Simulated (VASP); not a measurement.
# BP in VASP: a series of runs

The runs below take BP through single point, with PBE, r2SCAN.

Everything below comes from runs of VASP 6.6.1. Logs are shortened: lines on timing, memory, paths and dates and some standing lists are left out, and cuts for length are marked.

### 1 The cell of the first run

It takes space group F-43m (No. 216, cubic). Conventional cell: a = 4.757 Å, b = 4.757 Å, c = 4.757 Å, α = 90.00°, β = 90.00°, γ = 90.00°. Within 2.7 Å of B (site symmetry -43m) lie 4 P at 2.06 Å. P (site symmetry -43m) has 4 B at 2.06 Å within 2.7 Å.

### 2 Single point, PBE (strain +4.9%)

INCAR reads:

```
SYSTEM = BP
  PREC = Accurate
  ENCUT = 520
  EDIFF = 1E-6
  ISMEAR = -1
  SIGMA = 0.02
  LREAL = .False.
  LASPH = .True.
  NELM = 100
  ALGO = Normal
  ISIF = 2
  LWAVE = .False.
  LCHARG = .False.
  GGA = PE
  NBANDS = 11
```

KPOINTS reads:

```
regular mesh
0
Gamma
  10 10 10
  0 0 0
```

POSCAR reads:

```
BP
1.0
    0.0000000000      2.3785556859      2.3785556859
    2.3785556859      0.0000000000      2.3785556859
    2.3785556859      2.3785556859      0.0000000000
B P
1 1
Direct
    0.0000000000      0.0000000000      0.0000000000
    0.2500000000      0.2500000000      0.2500000000
```

Potentials or basis: VASP PAW PBE potentials, release 64 (B, P).

The run is started by

```
> cat potpaw_PBE.64/B/POTCAR potpaw_PBE.64/P/POTCAR > POTCAR
> mpirun -np 1 vasp_std > vasp.out
```

OUTCAR:

```text
SYSTEM = BP
   PREC = Accurate
   ENCUT = 520
   EDIFF = 1E-6
   ISMEAR = -1
   LREAL = .False.
   LASPH = .True.
   NELM = 100
   ISIF = 2
   GGA = PE

 ion  position               nearest neighbor table
   1  0.000  0.000  0.000-   2 2.06   2 2.06   2 2.06   2 2.06
   2  0.250  0.250  0.250-   1 2.06   1 2.06   1 2.06   1 2.06

  LATTYP: Found a face centered cubic cell.
 ALAT       =     4.7571113718

  Lattice vectors:

 A1 = (   0.0000000000,   2.3785556859,   2.3785556859)
 A2 = (   2.3785556859,   0.0000000000,   2.3785556859)
 A3 = (   2.3785556859,   2.3785556859,   0.0000000000)

Analysis of symmetry for initial positions (statically):
=====================================================================
 Subroutine PRICEL returns:
 Original cell was already a primitive cell.

 Routine SETGRP: Setting up the symmetry group for a
 face centered cubic supercell.

 Subroutine GETGRP returns: Found 24 space group operations
 (whereof 24 operations were pure point group operations)
 out of a pool of 48 trial point group operations.

The static configuration has the point symmetry T_d .

Analysis of symmetry for dynamics (positions and initial velocities):
=====================================================================
 Subroutine PRICEL returns:
 Original cell was already a primitive cell.

 Routine SETGRP: Setting up the symmetry group for a
 face centered cubic supercell.

 Subroutine GETGRP returns: Found 24 space group operations
 (whereof 24 operations were pure point group operations)
 out of a pool of 48 trial point group operations.

The dynamic configuration has the point symmetry T_d .

 Subroutine INISYM returns: Found 24 space group operations
 (whereof 24 operations are pure point group operations),
 and found     1 'primitive' translations

----------------------------------------------------------------------------------------

                                     Primitive cell

  volume of cell :      26.9135

  direct lattice vectors                    reciprocal lattice vectors
     0.000000000  2.378555686  2.378555686    -0.210211602  0.210211602  0.210211602
     2.378555686  0.000000000  2.378555686     0.210211602 -0.210211602  0.210211602
     2.378555686  2.378555686  0.000000000     0.210211602  0.210211602 -0.210211602

  length of vectors
     3.363785710  3.363785710  3.363785710     0.364097174  0.364097174  0.364097174

  position of ions in fractional coordinates (direct lattice)
     0.000000000  0.000000000  0.000000000
     0.250000000  0.250000000  0.250000000

  ion indices of the primitive-cell ions
   primitive index   ion index
                 1           1
                 2           2

----------------------------------------------------------------------------------------

 KPOINTS: regular mesh

Automatic generation of k-mesh.
 Grid dimensions read from file:
 generate k-points for:   10   10   10

 Generating k-lattice:

  Cartesian coordinates                     Fractional coordinates (reciprocal lattice)
    -0.021021160  0.021021160  0.021021160     0.100000000  0.000000000  0.000000000
     0.021021160 -0.021021160  0.021021160     0.000000000  0.100000000  0.000000000
     0.021021160  0.021021160 -0.021021160     0.000000000  0.000000000  0.100000000

  Length of vectors
     0.036409717  0.036409717  0.036409717

  Shift w.r.t. Gamma in fractional coordinates (k-lattice)
     0.000000000  0.000000000  0.000000000

 Subroutine IBZKPT returns following result:
 ===========================================

 Found     47 irreducible k-points:

 Following reciprocal coordinates:
            Coordinates               Weight
  0.000000  0.000000  0.000000      1.000000
  0.100000  0.000000  0.000000      8.000000
  0.200000  0.000000  0.000000      8.000000
  0.300000  0.000000  0.000000      8.000000
  0.400000  0.000000  0.000000      8.000000
  0.500000  0.000000  0.000000      4.000000
[... 16 lines left out ...]
  0.300000  0.300000  0.000000      6.000000
  0.400000  0.300000  0.000000     24.000000
 [... further k-points ...]
   k-points           NKPTS =     47   k-points in BZ     NKDIM =     47   number of bands    NBANDS=     11
   number of dos      NEDOS =    301   number of ions     NIONS =      2
   total plane-waves  NPLWV =  21952
   dimension x,y,z NGX =    28 NGY =   28 NGZ =   28
   dimension x,y,z NGXF=    56 NGYF=   56 NGZF=   56
   ions per type =               1   1
   NGX,Y,Z   is equivalent  to a cutoff of  13.84, 13.84, 13.84 a.u.
   NGXF,Y,Z  is equivalent  to a cutoff of  27.68, 27.68, 27.68 a.u.
 SYSTEM =  BP
   PREC   = accura    normal or accurate (medium, high low for compatibility)
   ISTART =      0    job   : 0-new  1-cont  2-samecut
   ICHARG =      2    charge: 1-file 2-atom 10-const
   ISPIN  =      1    spin polarized calculation?
   LNONCOLLINEAR =      F non collinear calculations
   LSORBIT =      F    spin-orbit coupling
   LASPH  =      T    aspherical Exc in radial PAW
   ENCUT  =  520.0 eV  38.22 Ry    6.18 a.u.   6.25  6.25  6.25*2*pi/ulx,y,z
   NELM   =    100;   NELMIN=  2; NELMDL= -5     # of ELM steps
   EDIFF  = 0.1E-05   stopping-criterion for ELM
   LREAL  =      F    real-space projection
   EDIFFG = 0.1E-04   stopping-criterion for IOM
   NSW    =      0    number of steps for IOM
   IBRION =     -1    ionic relax: 0-MD 1-quasi-New 2-CG
   NFREE  =      0    steps in history (QN), initial steepest desc. (CG)
   ISIF   =      2    stress and relaxation
   ISYM   =      2    0-nonsym 1-usesym 2-fastsym
   POTIM  = 0.5000    time-step for ionic-motion
   TEBEG  =    0.0;   TEEND  =   0.0 temperature during run
   PSTRESS=    0.0 pullay stress
   NELECT =       8.0000    total number of electrons
   NUPDOWN=      -1.0000    fix difference up-down
   EMIN   =  10.00;   EMAX   =-10.00  energy-range for DOS
   EFERMI =   0.00;   METHOD = LEGACY
   ISMEAR =    -1;   SIGMA  =   0.02  broadening in eV -4-tet -1-fermi 0-gaus
   EFERMI_NEDOS =   21; number of points for ismear=-14 and -15
   IALGO  =     38    algorithm
   IMIX   =      4    mixing-type and parameters
     AMIX     =   0.40;   BMIX     =  1.00
     AMIX_MAG =   1.60;   BMIX_MAG =  1.00
  volume/ion in A,a.u.               =      13.46        90.81
  Fermi-wavevector in a.u.,A,eV,Ry     =   1.092567  2.064653 16.241317  1.193703
  Thomas-Fermi vector in A             =   2.228835
   LORBIT       =      0    0 simple, 1 ext, 2 COOP (PROOUT), +10 PAW based schemes
   GGA     = PE    functional components
   LHFCALC =     F    Hartree Fock is set to
   AEXX    =    0.0000 exact exchange contribution
   IVDW    =     0    specifies the selected vdW correction
   LEPSILON=     F    determine dielectric tensor
   LRPA    =     F    only Hartree local field effects (RPA)
 non-spin polarized calculation
  energy-cutoff  :      520.00
  volume of cell :       26.91
 maximum number of plane-waves:       740
 NGX is ok and might be reduce to    28
   NGX = 13   NGY = 13   NGZ = 13

 number of electron       8.0000000 magnetization

 Free energy of the ion-electron system (eV)
  ---------------------------------------------------
  ext. energy  EPLUGINS =         0.00000000
  ---------------------------------------------------
  free energy    TOTEN  =       -12.73036367 eV

  energy without entropy =      -12.73036367  energy(sigma->0) =      -12.73036367

 E-fermi :   6.2953     XC(G=0): -10.3071

 val. band max:        5.8384341155   @ k =   0.0000   0.0000   0.0000
 cond. band min:       7.2587364379   @ k =   0.4000   0.4000   0.0000
 fundamental gap:      1.4203023224
 Fermi energy:         6.2953054587

 k-point     1 :       0.0000    0.0000    0.0000
  band No.  band energies     occupation
      1      -8.4151      2.00000
      2       5.8384      2.00000
      3       5.8384      2.00000
      4       5.8384      2.00000
      5       9.0647      0.00000
      6       9.0647      0.00000
      7       9.0647      0.00000
      8      11.1656      0.00000
      9      16.4779      0.00000
     10      17.5892      0.00000
     11      17.5892      0.00000

 k-point     2 :       0.1000    0.0000    0.0000
  band No.  band energies     occupation
      1      -8.2556      2.00000
      2       4.6258      2.00000
      3       5.5820      2.00000
      4       5.5820      2.00000
      5       9.3365      0.00000
      6       9.4205      0.00000
      7       9.4205      0.00000
      8      11.8436      0.00000
      9      16.9795      0.00000
     10      16.9902      0.00000
     11      16.9902      0.00000

 k-point     3 :       0.2000    0.0000    0.0000
  band No.  band energies     occupation
      1      -7.7849      2.00000
      2       2.4860      2.00000
      3       5.0849      2.00000
      4       5.0849      2.00000
      5       9.2723      0.00000
      6      10.0795      0.00000
      7      10.0795      0.00000
      8      13.3646      0.00000
      9      16.4419      0.00000
     10      16.4419      0.00000
     11      17.8032      0.00000

 k-point     4 :       0.3000    0.0000    0.0000
  band No.  band energies     occupation
      1      -7.0377      2.00000
      2       0.3657      2.00000
      3       4.6418      2.00000
      4       4.6418      2.00000
      5       9.0484      0.00000
      6      10.4603      0.00000
      7      10.4603      0.00000
      8      14.7428      0.00000
      9      16.8780      0.00000
     10      16.8780      0.00000
     11      17.9378      0.00000
[... 239 lines left out ...]
 k-point    22 :      -0.2000    0.2000    0.0000
  band No.  band energies     occupation
      1      -6.7812      2.00000
      2       0.9099      2.00000
      3       2.2051      2.00000
      4       4.7209      2.00000
      5       9.9183      0.00000
      6      10.8036      0.00000
      7      11.6397      0.00000
      8      13.2362      0.00000
      9      15.2419      0.00000
     10      18.4738      0.00000
     11      19.9532      0.00000

 k-point    23 :       0.3000    0.3000    0.0000
  band No.  band energies     occupation
      1      -6.5529      2.00000
      2       1.1472      2.00000
      3       3.0233      2.00000
      4       3.0233      2.00000
      5       7.4724      0.00000
      6       9.7521      0.00000
      7      13.8584      0.00000
      8      13.8584      0.00000
      9      17.1876      0.00000
     10      19.6247      0.00000
     11      20.7542      0.00000

 k-point    24 :       0.4000    0.3000    0.0000
  band No.  band energies     occupation
      1      -5.8413      2.00000
      2      -0.0181      2.00000
      3       2.3057      2.00000
      4       2.7588      2.00000
      5       7.7515      0.00000
      6       9.4683      0.00000
      7      14.3299      0.00000
      8      14.4605      0.00000
      9      18.2680      0.00000
     10      20.3452      0.00000
     11      21.0526      0.00000

 [... further k-points ...]

------------------------ aborting loop because EDIFF is reached ----------------------------------------

  FORCE on cell =-STRESS in cart. coord.  units (eV):
  Direction    XX          YY          ZZ          XY          YZ          ZX
  --------------------------------------------------------------------------------------
  -------------------------------------------------------------------------------------
  Total       -2.8447908     -2.8447908     -2.8447908      0.0000000      0.0000000      0.0000000
  in kB     -169.3522417   -169.3522417   -169.3522417      0.0000000      0.0000000      0.0000000
  external PRESSURE =    -169.3522417 kB  Pullay stress =       0.0000000 kB

 VOLUME and BASIS-vectors are now :
 -----------------------------------------------------------------------------
  energy-cutoff  :      520.00
  volume of cell :       26.91
      direct lattice vectors                 reciprocal lattice vectors
     0.000000000  2.378555686  2.378555686    -0.210211602  0.210211602  0.210211602
     2.378555686  0.000000000  2.378555686     0.210211602 -0.210211602  0.210211602
     2.378555686  2.378555686  0.000000000     0.210211602  0.210211602 -0.210211602

 POSITION                                       TOTAL-FORCE (eV/Angst)
 -----------------------------------------------------------------------------------
      0.00000      0.00000      0.00000         0.000000      0.000000      0.000000
      1.18928      1.18928      1.18928        -0.000000     -0.000000     -0.000000
 -----------------------------------------------------------------------------------
    total drift:                                0.000000      0.000000      0.000000

  FREE ENERGIE OF THE ION-ELECTRON SYSTEM (eV)
  ---------------------------------------------------
  free  energy   TOTEN  =       -12.7303636719 eV

  energy  without entropy=      -12.7303636719  energy(sigma->0) =      -12.73036367
```

Wall time 14 s (1 thread of Intel Xeon Platinum 8259CL at 2.50GHz (Skylake/Cascade Lake), shared host); peak memory 0.15 GiB.

Results:

- Free energy: -12.7304 eV
- Pressure: -16.9 GPa
- Band gap on the k mesh: 1.42 eV, indirect (least direct gap 3.23 eV)

Levels at points of the mesh, in eV from the valence-band top:
| k point | band 1 | band 2 | band 3 | band 4 | band 5 | band 6 | band 7 | band 8 | band 9 |
| --- | --- | --- | --- | --- | --- | --- | --- | --- | --- |
| (0.00, 0.00, 0.00) | -14.25 | 0.00 | 0.00 | 0.00 | 3.23 | 3.23 | 3.23 | 5.33 | 10.64 |
| (0.50, 0.00, 0.00) | -11.44 | -8.07 | -1.58 | -1.58 | 2.98 | 4.62 | 4.62 | 9.62 | 13.58 |
| (0.50, 0.50, 0.00) | -10.12 | -7.88 | -3.61 | -3.61 | 1.58 | 1.79 | 10.84 | 10.84 | 13.64 |

Caveat: the cell differs from its parent crystal (strain +4.9%).

### 3 Single point, r2SCAN

This run uses another cell than the first one, of 11.67 Å³/atom, 0.867 times its volume.

POSCAR reads:

```
BP
1.0
    0.0000000000      2.2683155501      2.2683155501
    2.2683155501      0.0000000000      2.2683155501
    2.2683155501      2.2683155501      0.0000000000
B P
1 1
Direct
    0.0000000000      0.0000000000      0.0000000000
    0.2500000000      0.2500000000      0.2500000000
```

INCAR.step1 reads:

```
SYSTEM = BP
PREC = Accurate
ENCUT = 520
ISMEAR = 0
SIGMA = 0.01
LREAL = .False.
LASPH = .True.
NELM = 100
NBANDS = 11
GGA = PE
ALGO = Normal
EDIFF = 1E-4
LWAVE = .True.
LCHARG = .False.
```

INCAR.step2 reads:

```
SYSTEM = BP
PREC = Accurate
ENCUT = 520
EDIFF = 1E-6
ISMEAR = 0
SIGMA = 0.01
LREAL = .False.
LASPH = .True.
NELM = 100
ALGO = Normal
ISIF = 2
LWAVE = .False.
LCHARG = .False.
METAGGA = R2SCAN
LMIXTAU = .True.
NBANDS = 11
ISTART = 1
```

KPOINTS is that of step 2.

Potentials or basis: VASP PAW PBE potentials, release 64 (B, P).

The run is started by

```
> cat potpaw_PBE.64/B/POTCAR potpaw_PBE.64/P/POTCAR > POTCAR
> cp INCAR.step1 INCAR
> mpirun -np 1 vasp_std > vasp.out
> cp INCAR.step2 INCAR
> mpirun -np 1 vasp_std > vasp.out
```

OUTCAR:

```text
SYSTEM = BP
   PREC = Accurate
   ENCUT = 520
   EDIFF = 1E-6
   ISMEAR = 0
   LREAL = .False.
   LASPH = .True.
   NELM = 100
   ISIF = 2
   METAGGA = R2SCAN
   ISTART = 1

 ion  position               nearest neighbor table
   1  0.000  0.000  0.000-   2 1.96   2 1.96   2 1.96   2 1.96
   2  0.250  0.250  0.250-   1 1.96   1 1.96   1 1.96   1 1.96

  LATTYP: Found a face centered cubic cell.
 ALAT       =     4.5366311002

  Lattice vectors:

 A1 = (   0.0000000000,   2.2683155501,   2.2683155501)
 A2 = (   2.2683155501,   0.0000000000,   2.2683155501)
 A3 = (   2.2683155501,   2.2683155501,   0.0000000000)

Analysis of symmetry for initial positions (statically):
=====================================================================
 Subroutine PRICEL returns:
 Original cell was already a primitive cell.

 Routine SETGRP: Setting up the symmetry group for a
 face centered cubic supercell.

 Subroutine GETGRP returns: Found 24 space group operations
 (whereof 24 operations were pure point group operations)
 out of a pool of 48 trial point group operations.

[... 171 lines left out ...]
      1      -8.8680      2.00000
      2       7.3998      2.00000
      3       7.3998      2.00000
      4       7.3998      2.00000
      5      11.0415      0.00000
      6      11.0415      0.00000
      7      11.0415      0.00000
      8      15.4247      0.00000
      9      19.8113      0.00000
     10      20.0492      0.00000
     11      20.0492      0.00000
[... 309 lines left out ...]
 k-point    24 :       0.4000    0.3000    0.0000
  band No.  band energies     occupation
      1      -5.7694      2.00000
      2       0.8752      2.00000
      3       3.1393      2.00000
      4       3.6845      2.00000
      5       9.4404      0.00000
      6      11.3488      0.00000
      7      17.5566      0.00000
      8      17.5646      0.00000
      9      22.4516      0.00000
     10      23.4349      0.00000
     11      25.5590      0.00000

 [... further k-points ...]

------------------------ aborting loop because EDIFF is reached ----------------------------------------

  FORCE on cell =-STRESS in cart. coord.  units (eV):
  Direction    XX          YY          ZZ          XY          YZ          ZX
  --------------------------------------------------------------------------------------
  -------------------------------------------------------------------------------------
  Total       -0.0757705     -0.0757705     -0.0757705     -0.0000000      0.0000000     -0.0000000
  in kB       -5.2008052     -5.2008052     -5.2008052     -0.0000000      0.0000000     -0.0000000
  external PRESSURE =      -5.2008052 kB  Pullay stress =       0.0000000 kB

 VOLUME and BASIS-vectors are now :
 -----------------------------------------------------------------------------
  energy-cutoff  :      520.00
  volume of cell :       23.34
      direct lattice vectors                 reciprocal lattice vectors
     0.000000000  2.268315550  2.268315550    -0.220427885  0.220427885  0.220427885
     2.268315550  0.000000000  2.268315550     0.220427885 -0.220427885  0.220427885
     2.268315550  2.268315550  0.000000000     0.220427885  0.220427885 -0.220427885

 POSITION                                       TOTAL-FORCE (eV/Angst)
 -----------------------------------------------------------------------------------
      0.00000      0.00000      0.00000        -0.000000     -0.000000     -0.000000
      1.13416      1.13416      1.13416         0.000000      0.000000      0.000000
 -----------------------------------------------------------------------------------
    total drift:                                0.000000      0.000000      0.000000

  FREE ENERGIE OF THE ION-ELECTRON SYSTEM (eV)
  ---------------------------------------------------
  free  energy   TOTEN  =       -17.3113267692 eV

  energy  without entropy=      -17.3113267692  energy(sigma->0) =      -17.31132677
```

OSZICAR.step1:

```text
N       E                     dE             d eps       ncg     rms          rms(c)
DAV:   1     0.108472403578E+02    0.10847E+02   -0.42141E+03  1034   0.671E+02
DAV:   2    -0.129399615055E+02   -0.23787E+02   -0.22880E+02  1323   0.111E+02
DAV:   3    -0.136367474201E+02   -0.69679E+00   -0.69498E+00  1343   0.168E+01
DAV:   4    -0.136398012414E+02   -0.30538E-02   -0.30536E-02  1161   0.125E+00
DAV:   5    -0.136398161535E+02   -0.14912E-04   -0.14912E-04  1286   0.910E-02    0.722E+00
DAV:   6    -0.130287455871E+02    0.61107E+00   -0.13931E+00  1172   0.511E+00    0.389E+00
DAV:   7    -0.129376429052E+02    0.91103E-01   -0.23391E-01  1280   0.240E+00    0.133E+00
DAV:   8    -0.129298157175E+02    0.78272E-02   -0.26661E-02  1224   0.933E-01    0.193E-01
DAV:   9    -0.129301394218E+02   -0.32370E-03   -0.71492E-04  1201   0.181E-01    0.123E-01
DAV:  10    -0.129303359425E+02   -0.19652E-03   -0.24695E-04  1160   0.988E-02    0.282E-02
DAV:  11    -0.129303465545E+02   -0.10612E-04   -0.11044E-05   604   0.224E-02
   1 F= -.12930347E+02 E0= -.12930347E+02  d E =-.154906E-84
```

It took 28 s on 1 thread of Intel Xeon Platinum 8259CL at 2.50GHz (Skylake/Cascade Lake), shared host; peak memory 0.14 GiB.

Results:

| Property | Result |
| --- | --- |
| Free energy | -17.3113 eV |
| Pressure | -0.5 GPa |
| Band gap on the k mesh | 1.45 eV, indirect (least direct gap 3.64 eV) |

Caveat: the PAW data sets were made with another functional, which shifts forces and pressure a little. A k mesh can miss the band edges.

(Continued in part 2 of 2.)
